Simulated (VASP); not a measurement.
Input of a VASP 6.6.1 run:

INCAR

```
SYSTEM = BaGa2H2
PREC = Accurate ; ENCUT = 520
EDIFF = 1E-7 ; ISMEAR = -1
SIGMA = 0.1 ; LREAL = .FALSE.
LASPH = .TRUE. ; NELM = 80
ALGO = Normal ; ISIF = 2
LWAVE = .FALSE. ; LCHARG = .FALSE.
NBANDS = 27
```

Contents of KPOINTS:

```
Automatic mesh
0
G
  5 5 4
  0 0 0
```

The input POSCAR:

```
BaGa2H2
1.0
    4.3972994144      0.0000000000      0.0000000000
   -2.1986497072      3.8081730009      0.0000000000
    0.0000000000      0.0000000000      4.6084702641
Ba Ga H
1 2 2
Direct
    0.0000000000      0.0000000000      0.0000000000
    0.3333333333      0.6666666667      0.4694527287
    0.6666666667      0.3333333333      0.5305472713
    0.3333333333      0.6666666667      0.1069174708
    0.6666666667      0.3333333333      0.8930825292
```

Potentials or basis: VASP PAW LDA potentials, release 64 (Ba_sv, Ga_d, H).

Command:

```sh
$ cat potpaw_LDA.64/Ba_sv/POTCAR potpaw_LDA.64/Ga_d/POTCAR potpaw_LDA.64/H/POTCAR > POTCAR
$ mpirun -np 1 vasp_std > vasp.out
```

(1) What does it give for the pressure?

(2) Estimate the largest force.

(3) Predict the band gap on the k mesh.

## Answers

(1) 2.8 GPa.

(2) 0.013 eV/Å.

(3) zero (bands 19 and 20 overlap by 0.55 eV).

Caveat: spin-orbit coupling is left out, which moves the levels of the heavy elements.

The LDA single point behind this (5 atoms in its input) took 17 s of wall time on one MPI rank of Intel Xeon 6975P-C (Granite Rapids). The host was shared with other jobs.
